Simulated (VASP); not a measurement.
Write the native input for VASP 6.6.1 that does the following.

| Item | Value |
| --- | --- |
| Task | relaxation of cell and atoms |
| Functional | PBEsol |
| Potentials or basis | VASP PAW PBE potentials, release 64 (Pd, Ge_d) |
| Cutoff | 500 eV |
| k mesh | 10 × 10 × 10 |
| Occupations | fermi-dirac, width 0.1 eV |
| Spin | no spin polarisation |
| Dipole correction | no |
| Further INCAR settings | ALGO = Normal; EDIFF = 1e-07; IBRION = 2; EDIFFG = -0.03; NSW = 80; ISIF = 3 |

The structure of Ge3Pd lies in POSCAR:

```
Ge3Pd
1.0
    4.5200000000      0.0000000000      0.0000000000
    0.0000000000      4.5200000000      0.0000000000
    0.0000000000      0.0000000000      4.5200000000
Pd Ge
1 3
Direct
    0.0000000000      0.0000000000      0.0000000000
    0.5000000000      0.0000000000      0.0000000000
    0.0000000000      0.0000000000      0.5000000000
    0.0000000000      0.5000000000      0.0000000000
```

These files were run (other wordings do the same):

INCAR

```
SYSTEM = Ge3Pd
  ALGO = Normal
  EDIFF = 1E-7
  EDIFFG = -0.03
  ENCUT = 500
  GGA = PS
  GGA_COMPAT = .FALSE.
  IBRION = 2
  ISIF = 3
  ISMEAR = -1
  LASPH = .TRUE.
  LCHARG = .FALSE.
  LREAL = .FALSE.
  LWAVE = .FALSE.
  NELM = 120
  NELMIN = 4
  NSW = 80
  PREC = Accurate
  SIGMA = 0.1
```

KPOINTS

```
k-points
0
G
  10 10 10
  0 0 0
```

Potentials or basis: VASP PAW PBE potentials, release 64 (Pd, Ge_d).

The run is started by

```bash
$ cat potpaw_PBE.64/Pd/POTCAR potpaw_PBE.64/Ge_d/POTCAR > POTCAR
$ mpirun -np 1 vasp_std > vasp.out
```

Results of the run:

* Relaxed volume: 28.37 Å³/atom
* Relaxed cell: a = 4.841 Å, b = 4.841 Å, c = 4.841 Å, α = 90.00°, β = 90.00°, γ = 90.00°
* Space group after relaxing (to 0.1 Å): Pm-3m (No. 221)
* Energy gained by relaxing: 252.6 meV/atom
* Ionic steps: 3
* Pressure after relaxing: -0.1 GPa
* Band gap on the k mesh: zero (bands 26 and 27 overlap by 0.90 eV)

Caveat: the volume moved by over 15 % at a fixed basis, so the end points are rough; the PAW data sets were made with another functional, which shifts forces and pressure a little.

Wall time 7.2 min on 1 thread of Oxide Virtual Turin-like Processor (shared host), peak memory 0.26 GiB.
